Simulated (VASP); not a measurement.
# Ga2O3 (C2/m) in VASP: notebook

Runs on Ga2O3. Level: PBE. Tasks: relaxation of shape and atoms at fixed volume.

Everything below comes from runs of VASP 6.6.1. Logs are shortened: lines on timing, memory, paths and dates and some standing lists are left out, and cuts for length are marked.

### 1 The cell of the first run

The structure is monoclinic, space group C2/m (No. 12). The conventional cell has a = 12.165 Å, b = 3.025 Å, c = 5.765 Å, α = 90.00°, β = 103.65°, γ = 90.00°. Within 2.4 Å of Ga (site symmetry m) lie 4 O at 1.83 to 1.86 Å. Ga (site symmetry m) has 6 O at 1.93 to 2.06 Å within 2.6 Å. Within 2.4 Å of O (site symmetry m) lie 3 Ga at 1.83 to 1.93 Å. Within 2.7 Å of O (site symmetry m) lie 4 Ga at 1.86 to 2.06 Å and 3 O at 2.59 to 2.64 Å. Within 2.4 Å of O (site symmetry m) lie 3 Ga at 1.83 to 1.93 Å.

### 2 Relaxation of shape and atoms at fixed volume, PBE (10.31 Å³/atom)

The input, INCAR:

```
  PREC = Accurate
  ENCUT = 600
  EDIFF = 1E-6
  ISMEAR = 0
  SIGMA = 0.02
  LREAL = F
  LASPH = T
  NELM = 60
  ALGO = Normal
  ISIF = 4
  LWAVE = F
  LCHARG = F
  GGA = PE
  IBRION = 2
  NSW = 50
  EDIFFG = -0.01
  KPAR = 4
```

The input, KPOINTS:

```
Automatic mesh
0
Gamma
  10 10 6
```

The input, POSCAR:

```
Ga2O3
1.0
    6.0826130191     -1.5122740177      0.0108189853
    6.0826130191      1.5122740177      0.0108189853
   -1.3705211390      0.0000000000      5.6001605990
Ga O
4 6
Direct
    0.0907696499      0.0907696499      0.7957202962
    0.9092303501      0.9092303501      0.2042797038
    0.6590090730      0.6590090730      0.3138463185
    0.3409909270      0.3409909270      0.6861536815
    0.1669122224      0.1669122224      0.1090602280
    0.8330877776      0.8330877776      0.8909397720
    0.1727573635      0.1727573635      0.5617943595
    0.8272426365      0.8272426365      0.4382056405
    0.4963115320      0.4963115320      0.2546796975
    0.5036884680      0.5036884680      0.7453203025
```

Potentials or basis: VASP PAW PBE potentials, release 64 (Ga_d, O).

Command:

```sh
$ cat potpaw_PBE.64/Ga_d/POTCAR potpaw_PBE.64/O/POTCAR > POTCAR
$ mpirun -np 4 vasp_std > vasp.out
```

OUTCAR:

```text
PREC = Accurate
   ENCUT = 600
   EDIFF = 1E-6
   ISMEAR = 0
   LREAL = F
   LASPH = T
   NELM = 60
   ISIF = 4
   GGA = PE
   IBRION = 2
   NSW = 50
   EDIFFG = -0.01

 ion  position               nearest neighbor table
   1  0.091  0.091  0.796-   5 1.83  10 1.83  10 1.83   7 1.86
   2  0.909  0.909  0.204-   6 1.83   9 1.83   9 1.83   8 1.86
   3  0.659  0.659  0.314-   9 1.93   5 1.93   5 1.93   8 2.00   7 2.06   7 2.06
   4  0.341  0.341  0.686-  10 1.93   6 1.93   6 1.93   7 2.00   8 2.06   8 2.06
   5  0.167  0.167  0.109-   1 1.83   3 1.93   3 1.93
   6  0.833  0.833  0.891-   2 1.83   4 1.93   4 1.93
   7  0.173  0.173  0.562-   1 1.86   4 2.00   3 2.06   3 2.06
   8  0.827  0.827  0.438-   2 1.86   3 2.00   4 2.06   4 2.06
   9  0.496  0.496  0.255-   2 1.83   2 1.83   3 1.93
  10  0.504  0.504  0.745-   1 1.83   1 1.83   4 1.93

  LATTYP: Found a base centered monoclinic cell.
 ALAT       =    12.1652452816
 B/A-ratio  =     0.2486220348
 C/A-ratio  =     0.4739259256
 COS(beta)  =    -0.2359857420

  Lattice vectors:

 A1 = (   6.0826130191,  -1.5122740177,   0.0108189853)
 A2 = (   6.0826130191,   1.5122740177,   0.0108189853)
 A3 = (  -1.3705211390,   0.0000000000,   5.6001605990)

Analysis of symmetry for initial positions (statically):
=====================================================================
 Subroutine PRICEL returns:
 Original cell was already a primitive cell.

 Routine SETGRP: Setting up the symmetry group for a
 base centered monoclinic supercell.

 Subroutine GETGRP returns: Found  4 space group operations
 (whereof  4 operations were pure point group operations)
 out of a pool of  4 trial point group operations.

The static configuration has the point symmetry C_2h.

Analysis of symmetry for dynamics (positions and initial velocities):
=====================================================================
 Subroutine PRICEL returns:
 Original cell was already a primitive cell.

 Routine SETGRP: Setting up the symmetry group for a
 base centered monoclinic supercell.

 Subroutine GETGRP returns: Found  4 space group operations
 (whereof  4 operations were pure point group operations)
 out of a pool of  4 trial point group operations.

The dynamic configuration has the point symmetry C_2h.

 Subroutine INISYM returns: Found  4 space group operations
 (whereof  4 operations are pure point group operations),
 and found     1 'primitive' translations

----------------------------------------------------------------------------------------

                                     Primitive cell

  volume of cell :     103.0719

  direct lattice vectors                    reciprocal lattice vectors
     6.082613019 -1.512274018  0.010818985     0.082165748 -0.330627911  0.020108333
     6.082613019  1.512274018  0.010818985     0.082165748  0.330627911  0.020108333
    -1.370521139  0.000000000  5.600160599    -0.000317473  0.000000000  0.178488613

  length of vectors
     6.267796335  6.267796335  5.765425130     0.341277557  0.341277557  0.178488895

  position of ions in fractional coordinates (direct lattice)
     0.090769650  0.090769650  0.795720296
     0.909230350  0.909230350  0.204279704
     0.659009073  0.659009073  0.313846318
     0.340990927  0.340990927  0.686153682
     0.166912222  0.166912222  0.109060228
     0.833087778  0.833087778  0.890939772
     0.172757363  0.172757363  0.561794359
     0.827242637  0.827242637  0.438205641
     0.496311532  0.496311532  0.254679698
     0.503688468  0.503688468  0.745320302

  ion indices of the primitive-cell ions
   primitive index   ion index
                 1           1
                 2           2
                 3           3
                 4           4
                 5           5
                 6           6
                 7           7
                 8           8
                 9           9
                10          10

----------------------------------------------------------------------------------------

 KPOINTS: Automatic mesh

Automatic generation of k-mesh.
 Grid dimensions read from file:
 generate k-points for:   10   10    6

 Generating k-lattice:

  Cartesian coordinates                     Fractional coordinates (reciprocal lattice)
     0.008216575 -0.033062791  0.002010833     0.100000000 -0.000000000 -0.000000000
     0.008216575  0.033062791  0.002010833    -0.000000000  0.100000000 -0.000000000
    -0.000052912  0.000000000  0.029748102    -0.000000000 -0.000000000  0.166666667

  Length of vectors
     0.034127756  0.034127756  0.029748149

  Shift w.r.t. Gamma in fractional coordinates (k-lattice)
     0.000000000  0.000000000  0.000000000

 Subroutine IBZKPT returns following result:
 ===========================================

 Found    172 irreducible k-points:

 Following reciprocal coordinates:
            Coordinates               Weight
  0.000000  0.000000  0.000000      1.000000
  0.100000  0.000000  0.000000      4.000000
  0.200000  0.000000  0.000000      4.000000
  0.300000  0.000000  0.000000      4.000000
  0.400000 -0.000000  0.000000      4.000000
  0.500000  0.000000  0.000000      2.000000
[... 16 lines left out ...]
  0.300000  0.300000  0.000000      2.000000
  0.400000  0.300000  0.000000      4.000000
 [... further k-points ...]
   k-points           NKPTS =    172   k-points in BZ     NKDIM =    172   number of bands    NBANDS=     52
   number of dos      NEDOS =    301   number of ions     NIONS =     10
   total plane-waves  NPLWV = 120000
   dimension x,y,z NGX =    50 NGY =   50 NGZ =   48
   dimension x,y,z NGXF=   100 NGYF=  100 NGZF=   96
   ions per type =               4   6
   NGX,Y,Z   is equivalent  to a cutoff of  13.26, 13.26, 13.84 a.u.
   NGXF,Y,Z  is equivalent  to a cutoff of  26.52, 26.52, 27.68 a.u.
 SYSTEM =  unknown system
   PREC   = accura    normal or accurate (medium, high low for compatibility)
   ISTART =      0    job   : 0-new  1-cont  2-samecut
   ICHARG =      2    charge: 1-file 2-atom 10-const
   ISPIN  =      1    spin polarized calculation?
   LNONCOLLINEAR =      F non collinear calculations
   LSORBIT =      F    spin-orbit coupling
   LASPH  =      T    aspherical Exc in radial PAW
   ENCUT  =  600.0 eV  44.10 Ry    6.64 a.u.  12.52 12.52 11.51*2*pi/ulx,y,z
   NELM   =     60;   NELMIN=  2; NELMDL= -5     # of ELM steps
   EDIFF  = 0.1E-05   stopping-criterion for ELM
   LREAL  =      F    real-space projection
   EDIFFG = -.1E-01   stopping-criterion for IOM
   NSW    =     50    number of steps for IOM
   IBRION =      2    ionic relax: 0-MD 1-quasi-New 2-CG
   NFREE  =      1    steps in history (QN), initial steepest desc. (CG)
   ISIF   =      4    stress and relaxation
   ISYM   =      2    0-nonsym 1-usesym 2-fastsym
   POTIM  = 0.5000    time-step for ionic-motion
   TEBEG  =    0.0;   TEEND  =   0.0 temperature during run
   PSTRESS=    0.0 pullay stress
   NELECT =      88.0000    total number of electrons
   NUPDOWN=      -1.0000    fix difference up-down
   EMIN   =  10.00;   EMAX   =-10.00  energy-range for DOS
   EFERMI =   0.00;   METHOD = LEGACY
   ISMEAR =     0;   SIGMA  =   0.02  broadening in eV -4-tet -1-fermi 0-gaus
   EFERMI_NEDOS =   21; number of points for ismear=-14 and -15
   IALGO  =     38    algorithm
   IMIX   =      4    mixing-type and parameters
     AMIX     =   0.40;   BMIX     =  1.00
     AMIX_MAG =   1.60;   BMIX_MAG =  1.00
  volume/ion in A,a.u.               =      10.31        69.56
  Fermi-wavevector in a.u.,A,eV,Ry     =   1.553063  2.934863 32.817305  2.412004
  Thomas-Fermi vector in A             =   2.657348
   LORBIT       =      0    0 simple, 1 ext, 2 COOP (PROOUT), +10 PAW based schemes
   GGA     = PE    functional components
   LHFCALC =     F    Hartree Fock is set to
   AEXX    =    0.0000 exact exchange contribution
   IVDW    =     0    specifies the selected vdW correction
   LEPSILON=     F    determine dielectric tensor
   LRPA    =     F    only Hartree local field effects (RPA)
 conjugate gradient relaxation of ions
 non-spin polarized calculation
 Gauss-broadening in eV      SIGMA  =   0.02
  energy-cutoff  :      600.00
  volume of cell :      103.07
 maximum number of plane-waves:      3472
   NGX = 25   NGY = 25   NGZ = 23

--------------------------------------- Ionic step        1  -------------------------------------------

 number of electron      87.9999998 magnetization

 Free energy of the ion-electron system (eV)
  ---------------------------------------------------
  ext. energy  EPLUGINS =         0.00000000
  ---------------------------------------------------
  free energy    TOTEN  =       -59.43974830 eV

  energy without entropy =      -59.43974830  energy(sigma->0) =      -59.43974830

------------------------ aborting loop because EDIFF is reached ----------------------------------------

  FORCE on cell =-STRESS in cart. coord.  units (eV):
  Direction    XX          YY          ZZ          XY          YZ          ZX
  --------------------------------------------------------------------------------------
  -------------------------------------------------------------------------------------
  Total        7.5557121      8.2552752      7.8584546      0.0000000      0.0000000      0.0670013
  in kB      117.4480536    128.3222541    122.1539652      0.0000000      0.0000000      1.0414872
  external PRESSURE =     122.6414243 kB  Pullay stress =       0.0000000 kB
[... 113 lines left out ...]
  FREE ENERGIE OF THE ION-ELECTRON SYSTEM (eV)
  ---------------------------------------------------
  free  energy   TOTEN  =       -59.4440609028 eV

  energy  without entropy=      -59.4440609028  energy(sigma->0) =      -59.44406090

[... ionic steps 4 to 20 ...]

--------------------------------------- Ionic step       21  -------------------------------------------

 number of electron      87.9999997 magnetization

------------------------ aborting loop because EDIFF is reached ----------------------------------------
[... 83 lines left out ...]
--------------------------------------- Ionic step       23  -------------------------------------------

 number of electron      87.9999998 magnetization

 Free energy of the ion-electron system (eV)
  ---------------------------------------------------
  ext. energy  EPLUGINS =         0.00000000
  ---------------------------------------------------
  free energy    TOTEN  =       -59.45272602 eV

  energy without entropy =      -59.45272602  energy(sigma->0) =      -59.45272602

 E-fermi :   4.1786     XC(G=0): -11.7336

 val. band max:        4.0385147927   @ k =   0.5000   0.4000   0.5000
 cond. band min:       6.5051790378   @ k =   0.0000   0.0000   0.0000
 fundamental gap:      2.4666642451
 Fermi energy:         4.1786458591

 k-point     1 :       0.0000    0.0000    0.0000
  band No.  band energies     occupation
      1     -14.9838      2.00000
      2     -13.7579      2.00000
      3     -13.7375      2.00000
      4     -13.6079      2.00000
      5     -13.1414      2.00000
      6     -13.1396      2.00000
[... 1309 lines left out ...]
     51      13.4113      0.00000
     52      14.0809      0.00000

 [... further k-points ...]

------------------------ aborting loop because EDIFF is reached ----------------------------------------

  FORCE on cell =-STRESS in cart. coord.  units (eV):
  Direction    XX          YY          ZZ          XY          YZ          ZX
  --------------------------------------------------------------------------------------
  -------------------------------------------------------------------------------------
  Total        7.1362270      7.1137304      7.1079619      0.0000000      0.0000000      0.0153050
  in kB      110.9274625    110.5777689    110.4881018      0.0000000      0.0000000      0.2379058
  external PRESSURE =     110.6644444 kB  Pullay stress =       0.0000000 kB
[... 25 lines left out ...]
  FREE ENERGIE OF THE ION-ELECTRON SYSTEM (eV)
  ---------------------------------------------------
  free  energy   TOTEN  =       -59.4527260219 eV

  energy  without entropy=      -59.4527260219  energy(sigma->0) =      -59.45272602

 reached required accuracy - stopping structural energy minimisation
```

It took 38 min on 4 MPI ranks of AMD EPYC 9R45 (Zen 5), shared host; peak memory 0.94 GiB.

Results:

- Free energy: -59.4527 eV
- Energy gained by relaxing: 1.3 meV/atom
- Ionic steps: 23
- Pressure after relaxing: 11.1 GPa
- Largest force after relaxing: 0.008 eV/Å
- Band gap on the k mesh: 2.47 eV (least direct gap 2.49 eV)

Forces on the atoms (eV/Å):
```
Ga  -0.003  0.000  0.007
Ga   0.003  0.000 -0.007
Ga  -0.003  0.000  0.000
Ga   0.003  0.000  0.000
O    0.002  0.000 -0.001
O   -0.002  0.000  0.001
O    0.006  0.000 -0.001
O   -0.006  0.000  0.001
O   -0.004  0.000 -0.003
O    0.004  0.000  0.003
```

Step by step:
| step | energy change (eV) | largest force (eV/Å) | pressure (GPa) | volume (Å³) |
| --- | --- | --- | --- | --- |
| 1 | 0.0000 | 0.1938 | 12.26 | 103.07 |
| 2 | -0.0043 | 0.1486 | 11.90 | 103.07 |
| 3 | -0.0043 | 0.1456 | 11.88 | 103.07 |
| 4 | -0.0077 | 0.0877 | 11.65 | 103.07 |
| 5 | -0.0083 | 0.1128 | 11.51 | 103.07 |
| 6 | -0.0105 | 0.0817 | 11.34 | 103.07 |
| 7 | -0.0106 | 0.0833 | 11.33 | 103.07 |
| 8 | -0.0115 | 0.0673 | 11.26 | 103.07 |
| 9 | -0.0118 | 0.0612 | 11.19 | 103.07 |
| 10 | -0.0125 | 0.0330 | 11.15 | 103.07 |
| 11 | -0.0125 | 0.0338 | 11.14 | 103.07 |
| 12 | -0.0127 | 0.0192 | 11.12 | 103.07 |
| 13 | -0.0127 | 0.0171 | 11.12 | 103.07 |
| 14 | -0.0127 | 0.0156 | 11.12 | 103.07 |
| 15 | -0.0127 | 0.0146 | 11.12 | 103.07 |
| 16 | -0.0128 | 0.0132 | 11.11 | 103.07 |
| 17 | -0.0128 | 0.0190 | 11.11 | 103.07 |
| 18 | -0.0129 | 0.0143 | 11.11 | 103.07 |
| 19 | -0.0129 | 0.0109 | 11.09 | 103.07 |
| 20 | -0.0129 | 0.0142 | 11.09 | 103.07 |
| 21 | -0.0129 | 0.0185 | 11.08 | 103.07 |
| 22 | -0.0130 | 0.0111 | 11.07 | 103.07 |
| 23 | -0.0130 | 0.0076 | 11.07 | 103.07 |

Final structure:
```yaml
crystal:
  lattice:
    - [6.04400, -1.51637, -0.00445]
    - [6.04400, 1.51637, -0.00445]
    - [-1.37598, 0.00000, 5.62417]
  atoms:
    - { symbol: Ga, position: [0.09258, 0.09258, 0.79737] }
    - { symbol: Ga, position: [0.90742, 0.90742, 0.20263] }
    - { symbol: Ga, position: [0.65935, 0.65935, 0.31313] }
    - { symbol: Ga, position: [0.34065, 0.34065, 0.68687] }
    - { symbol: O, position: [0.17134, 0.17134, 0.10974] }
    - { symbol: O, position: [0.82866, 0.82866, 0.89026] }
    - { symbol: O, position: [0.17127, 0.17127, 0.55822] }
    - { symbol: O, position: [0.82873, 0.82873, 0.44178] }
    - { symbol: O, position: [0.49592, 0.49592, 0.25141] }
    - { symbol: O, position: [0.50408, 0.50408, 0.74859] }
```

Levels at points of the mesh, in eV from the valence-band top:
| k point | band 41 | band 42 | band 43 | band 44 | band 45 | band 46 | band 47 | band 48 |
| --- | --- | --- | --- | --- | --- | --- | --- | --- |
| (0.00, 0.00, 0.00) | -0.68 | -0.50 | -0.29 | -0.03 | 2.47 | 5.74 | 6.79 | 6.85 |
| (0.50, 0.00, 0.00) | -0.77 | -0.74 | -0.46 | -0.15 | 5.74 | 6.56 | 7.28 | 7.63 |
| (0.50, 0.50, 0.00) | -0.69 | -0.67 | -0.37 | -0.19 | 4.70 | 4.92 | 5.84 | 6.57 |
| (0.00, 0.00, 0.50) | -0.77 | -0.66 | -0.46 | -0.30 | 4.88 | 4.92 | 6.88 | 7.20 |
| (0.50, 0.00, 0.50) | -1.15 | -1.02 | -0.75 | -0.68 | 6.99 | 7.04 | 7.88 | 8.06 |
| (0.50, 0.50, 0.50) | -0.68 | -0.55 | -0.53 | -0.03 | 5.27 | 5.36 | 6.38 | 6.56 |

### 3 Relaxation of shape and atoms at fixed volume, PBE (10.64 Å³/atom)

This run uses another cell than the first one, of 10.64 Å³/atom.

The input, INCAR:

```
PREC = Accurate ; ENCUT = 600
EDIFF = 1E-6 ; ISMEAR = 0
SIGMA = 0.02 ; LREAL = False
LASPH = True ; NELM = 100
ALGO = Normal ; ISIF = 4
LWAVE = False ; LCHARG = False
GGA = PE ; IBRION = 2
NSW = 50 ; EDIFFG = -0.01
KPAR = 4
```

KPOINTS is that of step 2.

The input, POSCAR:

```
Ga2O3
1.0
    6.1645229266     -1.5261821605      0.0113757359
    6.1645229266      1.5261821605      0.0113757359
   -1.3885530239      0.0000000000      5.6500369136
Ga O
4 6
Direct
    0.0899134344      0.0899134344      0.7947233193
    0.9100865656      0.9100865656      0.2052766807
    0.6585007292      0.6585007292      0.3141978911
    0.3414992708      0.3414992708      0.6858021089
    0.1634883773      0.1634883773      0.1092060612
    0.8365116227      0.8365116227      0.8907939388
    0.1737013132      0.1737013132      0.5643594338
    0.8262986868      0.8262986868      0.4356405662
    0.4960195692      0.4960195692      0.2566813635
    0.5039804308      0.5039804308      0.7433186365
```

Potentials or basis: VASP PAW PBE potentials, release 64 (Ga_d, O).

Command:

```sh
$ cat potpaw_PBE.64/Ga_d/POTCAR potpaw_PBE.64/O/POTCAR > POTCAR
$ mpirun -np 4 vasp_std > vasp.out
```

Wall time 28 min (4 MPI ranks of AMD EPYC 9R45 (Zen 5), shared host); peak memory 0.99 GiB.

It converged, with:

| Property | Result |
| --- | --- |
| Free energy | -59.6286 eV |
| Energy gained by relaxing | 1.1 meV/atom |
| Ionic steps | 12 |
| Pressure after relaxing | 5.3 GPa |
| Largest force after relaxing | 0.009 eV/Å |
| Band gap on the k mesh | 2.22 eV (least direct gap 2.25 eV) |

Forces on the atoms (eV/Å):
```
Ga  -0.002  0.000 -0.002
Ga   0.002  0.000  0.002
Ga  -0.008  0.000  0.004
Ga   0.008  0.000 -0.004
O   -0.002  0.000  0.004
O    0.002  0.000 -0.004
O   -0.001  0.000  0.002
O    0.001  0.000 -0.002
O   -0.007  0.000 -0.004
O    0.007  0.000  0.004
```

Stress tensor (GPa, compression positive):
```
 5.26  0.00 -0.04
 0.00  5.36  0.00
-0.04  0.00  5.25
```

Step by step:
```csv
step,energy change (eV),largest force (eV/Å),pressure (GPa),volume (Å³)
1,0.0000,0.1730,6.29,106.36
2,-0.0039,0.1389,5.95,106.36
3,-0.0039,0.1365,5.93,106.36
4,-0.0067,0.0770,5.73,106.36
5,-0.0071,0.0968,5.65,106.36
6,-0.0090,0.0657,5.51,106.36
7,-0.0091,0.0725,5.47,106.36
8,-0.0098,0.0599,5.42,106.36
9,-0.0099,0.0702,5.37,106.36
10,-0.0103,0.0454,5.34,106.36
11,-0.0105,0.0283,5.30,106.36
12,-0.0106,0.0092,5.29,106.36
```

Final structure:
```
CELL_PARAMETERS angstrom
6.14277 -1.52855 0.01102
6.14277 1.52855 0.01102
-1.38402 0.00000 5.66134
ATOMIC_POSITIONS crystal
Ga 0.09075 0.09075 0.79551
Ga 0.90925 0.90925 0.20449
Ga 0.65919 0.65919 0.31322
Ga 0.34081 0.34081 0.68678
O 0.16732 0.16732 0.10851
O 0.83268 0.83268 0.89149
O 0.17263 0.17263 0.56142
O 0.82737 0.82737 0.43858
O 0.49645 0.49645 0.25463
O 0.50355 0.50355 0.74537
```

Levels at points of the mesh, in eV from the valence-band top:
| k point | band 42 | band 43 | band 44 | band 45 | band 46 | band 47 |
| --- | --- | --- | --- | --- | --- | --- |
| (0.00, 0.00, 0.00) | -0.50 | -0.28 | -0.03 | 2.22 | 5.54 | 6.55 |
| (0.50, 0.00, 0.00) | -0.72 | -0.47 | -0.12 | 5.52 | 6.35 | 7.04 |
| (0.50, 0.50, 0.00) | -0.68 | -0.40 | -0.17 | 4.42 | 4.65 | 5.72 |
| (0.00, 0.00, 0.50) | -0.65 | -0.50 | -0.30 | 4.60 | 4.73 | 6.56 |
| (0.50, 0.00, 0.50) | -1.05 | -0.73 | -0.65 | 6.74 | 6.75 | 7.66 |
| (0.50, 0.50, 0.50) | -0.60 | -0.57 | -0.02 | 4.99 | 5.15 | 6.08 |
